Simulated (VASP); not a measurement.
# K (Fm-3m) in VASP: further runs

The runs below take K through single point, relaxation of cell and atoms, with LDA.

Program: VASP 6.6.1. These are calculated values, not measurements. Logs are shortened: lines on timing, memory, paths and dates and some standing lists are left out, and cuts for length are marked.

### 1 The cell of the first run

The structure is cubic, space group Fm-3m (No. 225). The conventional cell has a = 6.358 Å, b = 6.358 Å, c = 6.358 Å, α = 90.00°, β = 90.00°, γ = 90.00°. Within 5.9 Å of K (site symmetry m-3m) lie 12 K at 4.50 Å.

This isn't the form of K at room conditions, which is bcc.

### 2 Single point, LDA

Contents of INCAR:

```
PREC     = Accurate       # precision mode
ENCUT    = 520            # plane-wave cutoff, eV
EDIFF    = 1E-6           # SCF threshold, eV
ISMEAR   = -1             # smearing method
SIGMA    = 0.05           # smearing width, eV
LREAL    = F              # projectors in reciprocal space
LASPH    = T              # aspherical terms in the spheres
NELM     = 60             # most SCF steps
ALGO     = Normal         # electronic algorithm
ISIF     = 2              # what is computed and relaxed
LWAVE    = F              # write WAVECAR
LCHARG   = F              # write CHGCAR
NBANDS   = 10             # bands
```

Contents of KPOINTS:

```
Automatic mesh
0
Gamma
  16 16 16
```

Contents of POSCAR:

```
K
1.0
    0.0000000000      3.1791257193      3.1791257193
    3.1791257193      0.0000000000      3.1791257193
    3.1791257193      3.1791257193      0.0000000000
K
1
Direct
    0.0000000000      0.0000000000      0.0000000000
```

Potentials or basis: VASP PAW LDA potentials, release 64 (K_sv).

Run with:

```console
$ cat potpaw_LDA.64/K_sv/POTCAR > POTCAR
$ mpirun -np 1 vasp_std > vasp.out
```

OUTCAR:

```text
PREC = Accurate
   ENCUT = 520
   EDIFF = 1E-6
   ISMEAR = -1
   LREAL = F
   LASPH = T
   NELM = 60
   ISIF = 2

 ion  position               nearest neighbor table
   1  0.000  0.000  0.000-

  LATTYP: Found a face centered cubic cell.
 ALAT       =     6.3582514386

  Lattice vectors:

 A1 = (   0.0000000000,   3.1791257193,   3.1791257193)
 A2 = (   3.1791257193,   0.0000000000,   3.1791257193)
 A3 = (   3.1791257193,   3.1791257193,   0.0000000000)

Analysis of symmetry for initial positions (statically):
=====================================================================
 Subroutine PRICEL returns:
 Original cell was already a primitive cell.

 Routine SETGRP: Setting up the symmetry group for a
 face centered cubic supercell.

 Subroutine GETGRP returns: Found 48 space group operations
 (whereof 48 operations were pure point group operations)
 out of a pool of 48 trial point group operations.

The static configuration has the point symmetry O_h .

Analysis of symmetry for dynamics (positions and initial velocities):
=====================================================================
 Subroutine PRICEL returns:
 Original cell was already a primitive cell.

 Routine SETGRP: Setting up the symmetry group for a
 face centered cubic supercell.

 Subroutine GETGRP returns: Found 48 space group operations
 (whereof 48 operations were pure point group operations)
 out of a pool of 48 trial point group operations.

The dynamic configuration has the point symmetry O_h .

 Subroutine INISYM returns: Found 48 space group operations
 (whereof 48 operations are pure point group operations),
 and found     1 'primitive' translations

----------------------------------------------------------------------------------------

                                     Primitive cell

  volume of cell :      64.2618

  direct lattice vectors                    reciprocal lattice vectors
     0.000000000  3.179125719  3.179125719    -0.157275944  0.157275944  0.157275944
     3.179125719  0.000000000  3.179125719     0.157275944 -0.157275944  0.157275944
     3.179125719  3.179125719  0.000000000     0.157275944  0.157275944 -0.157275944

  length of vectors
     4.495962709  4.495962709  4.495962709     0.272409927  0.272409927  0.272409927

  position of ions in fractional coordinates (direct lattice)
     0.000000000  0.000000000  0.000000000

  ion indices of the primitive-cell ions
   primitive index   ion index
                 1           1

----------------------------------------------------------------------------------------

 KPOINTS: Automatic mesh

Automatic generation of k-mesh.
 Grid dimensions read from file:
 generate k-points for:   16   16   16

 Generating k-lattice:

  Cartesian coordinates                     Fractional coordinates (reciprocal lattice)
    -0.009829747  0.009829747  0.009829747     0.062500000  0.000000000  0.000000000
     0.009829747 -0.009829747  0.009829747     0.000000000  0.062500000  0.000000000
     0.009829747  0.009829747 -0.009829747     0.000000000  0.000000000  0.062500000

  Length of vectors
     0.017025620  0.017025620  0.017025620

  Shift w.r.t. Gamma in fractional coordinates (k-lattice)
     0.000000000  0.000000000  0.000000000

 Subroutine IBZKPT returns following result:
 ===========================================

 Found    145 irreducible k-points:

 Following reciprocal coordinates:
            Coordinates               Weight
  0.000000  0.000000  0.000000      1.000000
  0.062500  0.000000  0.000000      8.000000
  0.125000  0.000000  0.000000      8.000000
  0.187500  0.000000  0.000000      8.000000
  0.250000  0.000000  0.000000      8.000000
  0.312500  0.000000  0.000000      8.000000
[... 16 lines left out ...]
 -0.125000  0.062500  0.000000     24.000000
 -0.062500  0.062500  0.000000     12.000000
 [... further k-points ...]
   k-points           NKPTS =    145   k-points in BZ     NKDIM =    145   number of bands    NBANDS=     10
   number of dos      NEDOS =    301   number of ions     NIONS =      1
   total plane-waves  NPLWV =  46656
   dimension x,y,z NGX =    36 NGY =   36 NGZ =   36
   dimension x,y,z NGXF=    72 NGYF=   72 NGZF=   72
   ions per type =               1
   NGX,Y,Z   is equivalent  to a cutoff of  13.31, 13.31, 13.31 a.u.
   NGXF,Y,Z  is equivalent  to a cutoff of  26.62, 26.62, 26.62 a.u.
 SYSTEM =  unknown system
   PREC   = accura    normal or accurate (medium, high low for compatibility)
   ISTART =      0    job   : 0-new  1-cont  2-samecut
   ICHARG =      2    charge: 1-file 2-atom 10-const
   ISPIN  =      1    spin polarized calculation?
   LNONCOLLINEAR =      F non collinear calculations
   LSORBIT =      F    spin-orbit coupling
   LASPH  =      T    aspherical Exc in radial PAW
   ENCUT  =  520.0 eV  38.22 Ry    6.18 a.u.   8.36  8.36  8.36*2*pi/ulx,y,z
   NELM   =     60;   NELMIN=  2; NELMDL= -5     # of ELM steps
   EDIFF  = 0.1E-05   stopping-criterion for ELM
   LREAL  =      F    real-space projection
   EDIFFG = 0.1E-04   stopping-criterion for IOM
   NSW    =      0    number of steps for IOM
   IBRION =     -1    ionic relax: 0-MD 1-quasi-New 2-CG
   NFREE  =      0    steps in history (QN), initial steepest desc. (CG)
   ISIF   =      2    stress and relaxation
   ISYM   =      2    0-nonsym 1-usesym 2-fastsym
   POTIM  = 0.5000    time-step for ionic-motion
   TEBEG  =    0.0;   TEEND  =   0.0 temperature during run
   PSTRESS=    0.0 pullay stress
   NELECT =       9.0000    total number of electrons
   NUPDOWN=      -1.0000    fix difference up-down
   EMIN   =  10.00;   EMAX   =-10.00  energy-range for DOS
   EFERMI =   0.00;   METHOD = LEGACY
   ISMEAR =    -1;   SIGMA  =   0.05  broadening in eV -4-tet -1-fermi 0-gaus
   EFERMI_NEDOS =   21; number of points for ismear=-14 and -15
   IALGO  =     38    algorithm
   IMIX   =      4    mixing-type and parameters
     AMIX     =   0.40;   BMIX     =  1.00
     AMIX_MAG =   1.60;   BMIX_MAG =  1.00
  volume/ion in A,a.u.               =      64.26       433.66
  Fermi-wavevector in a.u.,A,eV,Ry     =   0.850168  1.606584  9.834090  0.722785
  Thomas-Fermi vector in A             =   1.966103
   LORBIT       =      0    0 simple, 1 ext, 2 COOP (PROOUT), +10 PAW based schemes
   GGA     = CA    functional components
   LHFCALC =     F    Hartree Fock is set to
   AEXX    =    0.0000 exact exchange contribution
   IVDW    =     0    specifies the selected vdW correction
   LEPSILON=     F    determine dielectric tensor
   LRPA    =     F    only Hartree local field effects (RPA)
 non-spin polarized calculation
  energy-cutoff  :      520.00
  volume of cell :       64.26
 maximum number of plane-waves:      1762
 NGX is ok and might be reduce to    36

 number of electron       8.9999999 magnetization

 Free energy of the ion-electron system (eV)
  ---------------------------------------------------
  ext. energy  EPLUGINS =         0.00000000
  ---------------------------------------------------
  free energy    TOTEN  =        -1.16874493 eV

  energy without entropy =       -1.16311234  energy(sigma->0) =       -1.16592863

 E-fermi :   0.0069     XC(G=0):  -6.2274

 val. band max:       -0.0029057662   @ k =   0.5000   0.2500   0.0625
 cond. band min:       0.0560786889   @ k =   0.5000   0.3750   0.1250
 fundamental gap:      0.0589844551
 Fermi energy:         0.0069286260

 k-point     1 :       0.0000    0.0000    0.0000
  band No.  band energies     occupation
      1     -31.7412      2.00000
      2     -15.4096      2.00000
      3     -15.4096      2.00000
      4     -15.4096      2.00000
      5      -2.3680      2.00000
      6       4.2053      0.00000
      7       4.2053      0.00000
      8       4.2053      0.00000
      9       5.5351      0.00000
     10       5.5351      0.00000

 k-point     2 :       0.0625    0.0000    0.0000
  band No.  band energies     occupation
      1     -31.7410      2.00000
      2     -15.4139      2.00000
      3     -15.4102      2.00000
      4     -15.4102      2.00000
      5      -2.3161      2.00000
      6       4.0764      0.00000
      7       4.2277      0.00000
      8       4.2277      0.00000
      9       5.4897      0.00000
     10       5.4897      0.00000

 k-point     3 :       0.1250    0.0000    0.0000
  band No.  band energies     occupation
      1     -31.7401      2.00000
      2     -15.4263      2.00000
      3     -15.4118      2.00000
      4     -15.4118      2.00000
      5      -2.1623      2.00000
      6       3.7429      0.00000
      7       4.2812      0.00000
      8       4.2812      0.00000
      9       5.3920      0.00000
     10       5.3920      0.00000

 k-point     4 :       0.1875    0.0000    0.0000
  band No.  band energies     occupation
      1     -31.7389      2.00000
      2     -15.4446      2.00000
      3     -15.4143      2.00000
      4     -15.4143      2.00000
      5      -1.9111      2.00000
      6       3.2927      0.00000
      7       4.3191      0.00000
      8       4.3191      0.00000
      9       5.3383      0.00000
     10       5.3383      0.00000
[... 222 lines left out ...]
 k-point    22 :      -0.1875    0.0625    0.0000
  band No.  band energies     occupation
      1     -31.7382      2.00000
      2     -15.4525      2.00000
      3     -15.4193      2.00000
      4     -15.4141      2.00000
      5      -1.7631      2.00000
      6       3.1186      0.00000
      7       4.1665      0.00000
      8       4.4147      0.00000
      9       5.1084      0.00000
     10       5.5452      0.00000

 k-point    23 :      -0.1250    0.0625    0.0000
  band No.  band energies     occupation
      1     -31.7395      2.00000
      2     -15.4336      2.00000
      3     -15.4159      2.00000
      4     -15.4118      2.00000
      5      -2.0441      2.00000
      6       3.5651      0.00000
      7       4.2080      0.00000
      8       4.3708      0.00000
      9       5.1711      0.00000
     10       5.4949      0.00000

 k-point    24 :      -0.0625    0.0625    0.0000
  band No.  band energies     occupation
      1     -31.7405      2.00000
      2     -15.4200      2.00000
      3     -15.4127      2.00000
      4     -15.4104      2.00000
      5      -2.2303      2.00000
      6       3.9052      0.00000
      7       4.2171      0.00000
      8       4.2836      0.00000
      9       5.3380      0.00000
     10       5.5092      0.00000

 [... further k-points ...]

------------------------ aborting loop because EDIFF is reached ----------------------------------------

  FORCE on cell =-STRESS in cart. coord.  units (eV):
  Direction    XX          YY          ZZ          XY          YZ          ZX
  --------------------------------------------------------------------------------------
  -------------------------------------------------------------------------------------
  Total       -0.0056511     -0.0056511     -0.0056511      0.0000000      0.0000000      0.0000000
  in kB       -0.1408930     -0.1408930     -0.1408930      0.0000000      0.0000000      0.0000000
  external PRESSURE =      -0.1408930 kB  Pullay stress =       0.0000000 kB

 VOLUME and BASIS-vectors are now :
 -----------------------------------------------------------------------------
  energy-cutoff  :      520.00
  volume of cell :       64.26
      direct lattice vectors                 reciprocal lattice vectors
     0.000000000  3.179125719  3.179125719    -0.157275944  0.157275944  0.157275944
     3.179125719  0.000000000  3.179125719     0.157275944 -0.157275944  0.157275944
     3.179125719  3.179125719  0.000000000     0.157275944  0.157275944 -0.157275944

 POSITION                                       TOTAL-FORCE (eV/Angst)
 -----------------------------------------------------------------------------------
      0.00000      0.00000      0.00000         0.000000      0.000000      0.000000
 -----------------------------------------------------------------------------------
    total drift:                               -0.000000     -0.000000     -0.000000

  FREE ENERGIE OF THE ION-ELECTRON SYSTEM (eV)
  ---------------------------------------------------
  free  energy   TOTEN  =        -1.1687449305 eV

  energy  without entropy=       -1.1631123389  energy(sigma->0) =       -1.16592863
```

It took 1.8 min on 1 thread of AMD EPYC 9755, shared host; peak memory 0.19 GiB.

What came out:

* Free energy: -1.1687 eV
* Pressure: 0.0 GPa
* Band gap on the k mesh: zero (an odd number of electrons rules out a gap without spin polarisation)

### 3 Relaxation of cell and atoms, LDA

This run uses another cell than the first one, of 32.16 Å³/atom.

Contents of INCAR:

```
SYSTEM = K
ALGO     = Normal         ! electronic algorithm
EDIFF    = 1E-6           ! SCF threshold, eV
EDIFFG   = -0.002         ! ionic threshold
ENCUT    = 600            ! plane-wave cutoff, eV
IBRION   = 2              ! ionic algorithm
ISIF     = 3              ! what is computed and relaxed
ISMEAR   = -1             ! smearing method
LASPH    = .TRUE.         ! aspherical terms in the spheres
LCHARG   = .FALSE.        ! write CHGCAR
LREAL    = .FALSE.        ! projectors in reciprocal space
LWAVE    = .FALSE.        ! write WAVECAR
NELM     = 100            ! most SCF steps
NSW      = 100            ! ionic steps
PREC     = Accurate       ! precision mode
SIGMA    = 0.05           ! smearing width, eV
```

Contents of KPOINTS:

```
k-points
0
G
  16 16 16
  0 0 0
```

Contents of POSCAR:

```
K
1.0
    0.0000000000      2.5240000000      2.5240000000
    2.5240000000      0.0000000000      2.5240000000
    2.5240000000      2.5240000000      0.0000000000
K
1
Direct
    0.0000000000      0.0000000000      0.0000000000
```

Potentials or basis: VASP PAW LDA potentials, release 64 (K_sv).

Run with:

```console
$ cat potpaw_LDA.64/K_sv/POTCAR > POTCAR
$ mpirun -np 1 vasp_std > vasp.out
```

OUTCAR:

```text
SYSTEM = K
   EDIFF = 1E-6
   EDIFFG = -0.002
   ENCUT = 600
   IBRION = 2
   ISIF = 3
   ISMEAR = -1
   LASPH = .TRUE.
   LREAL = .FALSE.
   NELM = 100
   NSW = 100
   PREC = Accurate

 ion  position               nearest neighbor table
   1  0.000  0.000  0.000-

  LATTYP: Found a face centered cubic cell.
 ALAT       =     5.0480000000

  Lattice vectors:

 A1 = (   0.0000000000,   2.5240000000,   2.5240000000)
 A2 = (   2.5240000000,   0.0000000000,   2.5240000000)
 A3 = (   2.5240000000,   2.5240000000,   0.0000000000)

Analysis of symmetry for initial positions (statically):
=====================================================================
 Subroutine PRICEL returns:
 Original cell was already a primitive cell.

[... 321 lines left out ...]
 cond. band min:       0.0760681815   @ k =   0.5000   0.3750   0.1250
 fundamental gap:      0.0587728532
 Fermi energy:         0.0269764697

 k-point     1 :       0.0000    0.0000    0.0000
  band No.  band energies     occupation
      1     -31.7175      2.00000
      2     -15.3846      2.00000
      3     -15.3846      2.00000
      4     -15.3846      2.00000
      5      -2.3601      2.00000
      6       4.2321      0.00000
      7       4.2321      0.00000
      8       4.2321      0.00000
[... 243 lines left out ...]
 k-point    24 :      -0.0625    0.0625    0.0000
  band No.  band energies     occupation
      1     -31.7167      2.00000
      2     -15.3953      2.00000
      3     -15.3878      2.00000
      4     -15.3854      2.00000
      5      -2.2214      2.00000
      6       3.9312      0.00000
      7       4.2448      0.00000
      8       4.3109      0.00000

 [... further k-points ...]

------------------------ aborting loop because EDIFF is reached ----------------------------------------

  FORCE on cell =-STRESS in cart. coord.  units (eV):
  Direction    XX          YY          ZZ          XY          YZ          ZX
  --------------------------------------------------------------------------------------
  -------------------------------------------------------------------------------------
  Total        0.0015254      0.0015254      0.0015254      0.0000000      0.0000000      0.0000000
  in kB        0.0383372      0.0383372      0.0383372      0.0000000      0.0000000      0.0000000
  external PRESSURE =       0.0383372 kB  Pullay stress =       0.0000000 kB
[... 16 lines left out ...]
  FREE ENERGIE OF THE ION-ELECTRON SYSTEM (eV)
  ---------------------------------------------------
  free  energy   TOTEN  =        -1.1656076604 eV

  energy  without entropy=       -1.1599941144  energy(sigma->0) =       -1.16280089

 reached required accuracy - stopping structural energy minimisation
```

CONTCAR:

```text
K
   1.00000000000000
    -0.0000000000000000    3.1706574212332002    3.1706574212332002
     3.1706574212332002   -0.0000000000000000    3.1706574212332002
     3.1706574212332002    3.1706574212332002    0.0000000000000000
  K
     1
Direct
     0.0000000000000000    0.0000000000000000    0.0000000000000000

  0.00000000E+00  0.00000000E+00  0.00000000E+00
```

It took 3.8 min on 1 thread of AMD EPYC 9755, shared host; peak memory 0.14 GiB.

Results:

```yaml
Free_energy: -1.1656 eV
Relaxed_volume: 63.75 Å³/atom
Relaxed_cell: a = 4.484 Å, b = 4.484 Å, c = 4.484 Å, α = 60.00°, β = 60.00°, γ = 60.00°
Space_group_after_relaxing_to_0.1_Å: Fm-3m (No. 225)
Energy_gained_by_relaxing: 636.4 meV/atom
Ionic_steps: 5
Pressure_after_relaxing: 0.0 GPa
Band_gap_on_the_k_mesh: zero (an odd number of electrons rules out a gap without spin polarisation)
```

The path:
| step | energy change (eV) | largest force (eV/Å) | pressure (GPa) | volume (Å³) |
| --- | --- | --- | --- | --- |
| 1 | 0.0000 | 0.0000 | 10.57 | 32.16 |
| 2 | -0.4560 | 0.0000 | 3.76 | 43.08 |
| 3 | -0.6132 | 0.0000 | 0.93 | 54.98 |
| 4 | -0.6345 | 0.0000 | 0.23 | 61.15 |
| 5 | -0.6364 | 0.0000 | 0.00 | 63.75 |

Final structure:
```xyz
1
Lattice="0.0000 3.1707 3.1707 3.1707 0.0000 3.1707 3.1707 3.1707 0.0000" Properties=species:S:1:pos:R:3 pbc="T T T"
K     0.0000    0.0000    0.0000
```

Levels at points of the mesh, in eV from the Fermi level:
```
           k point  band 1  band 2  band 3  band 4  band 5  band 6  band 7  band 8
(0.00, 0.00, 0.00)  -31.74  -15.41  -15.41  -15.41   -2.39    4.21    4.21    4.21
(0.50, 0.00, 0.00)  -31.74  -15.53  -15.43  -15.43    0.26    0.66    3.99    3.99
(0.50, 0.50, 0.00)  -31.73  -15.52  -15.45  -15.45    0.83    1.57    2.23    5.42
```

Caveat: the volume moved by over 15 % at a fixed basis, so the end points are rough.

The gap in the log of VASP goes by the Fermi energy; the results here count the filled bands.